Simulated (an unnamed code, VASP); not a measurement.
## One calculation of ScAl3, two programs

INCAR

```
SYSTEM = ScAl3
PREC = Accurate
ENCUT = 520
EDIFF = 1E-6
ISMEAR = 0
SIGMA = 0.15
LREAL = .False.
LASPH = .True.
NELM = 100
ALGO = Fast
ISIF = 2
LWAVE = .False.
LCHARG = .True.
GGA = PS
LELF = .True.
LVHAR = .True.
NBANDS = 18
```

The input KPOINTS:

```
regular mesh
0
Gamma
  16 16 16
  0 0 0
```

Contents of POSCAR:

```
ScAl3
1.0
   -2.0156962782      2.0156962782      4.3698183015
    2.0156962782     -2.0156962782      4.3698183015
    2.0156962782      2.0156962782     -4.3698183015
Sc Al
1 3
Direct
    0.0000000000      0.0000000000      0.0000000000
    0.7500000000      0.2500000000      0.5000000000
    0.2500000000      0.7500000000      0.5000000000
    0.5000000000      0.5000000000      0.0000000000
```

Input for the unnamed code:

```yaml
crystal:
  lattice:
    - [-2.0156962782, 2.0156962782, 4.3698183015]
    - [2.0156962782, -2.0156962782, 4.3698183015]
    - [2.0156962782, 2.0156962782, -4.3698183015]
  atoms:
    - { symbol: Sc, position: [0.0, 0.0, 0.0] }
    - { symbol: Al, position: [0.75, 0.25, 0.5] }
    - { symbol: Al, position: [0.25, 0.75, 0.5] }
    - { symbol: Al, position: [0.5, 0.5, 0.0] }
basis:
  ecutwfc: 420
kpoints:
  mp_grid: { grid: [16, 16, 16] }
hamiltonian:
  xc: pbesol
scf:
  occupations: { method: gaussian, width: 0.15 }
output:
  forces: true
  stress: true
  eigenvalues: true
  write_density: true
  write_potential: true
  elf: true
  volumetric_format: npy
```

Change from the starting cell: strain +0.0100 x Voigt [1, 1, 0, 0, 0, 0], atoms carried along.

Alike in both runs: task single point; functional PBEsol; k mesh 16 × 16 × 16; occupations gaussian, width 0.15 eV; no spin polarisation.

|  | VASP | unnamed code |
| --- | --- | --- |
| version | VASP 6.6.1 | unnamed code |
| potentials or method | VASP PAW PBE potentials, release 64 (Sc_sv, Al) | scalar-relativistic, plane waves, PAW |
| plane-wave cutoff (eV) | 520 | 420 |
| valence electrons in the cell | 20 | 20 |

VASP gave:

| Quantity | Value |
| --- | --- |
| gap on the k mesh at the Fermi level (eV) | none |
| pressure (GPa) | -1.6 |
| traceless stress, the component that is largest in VASP (GPa) | 0.93 |

Question: Estimate the unnamed code's values.

Answer: gap on the k mesh at the Fermi level (eV): none; pressure (GPa): -1.7; traceless stress, the component that is largest in VASP (GPa): 0.93.

VASP's potentials were made for PBE, not for PBEsol. A gap of «none» marks a metal or a gap that the smearing closes.

Run times:

- unnamed code: 37 s of wall time on 1 thread of an Intel Xeon Platinum 8259CL (Skylake/Cascade Lake), started by `dft run input.yaml --threads 1 --pin off --max-ram 2560MiB --backend cpu --events-out ev --progress --plain --runs-dir out`.

Each run was timed once on a shared host, so it is rough. A run may also have computed things that aren't shown. The unnamed code was a development build. These times show the scale of the cost.
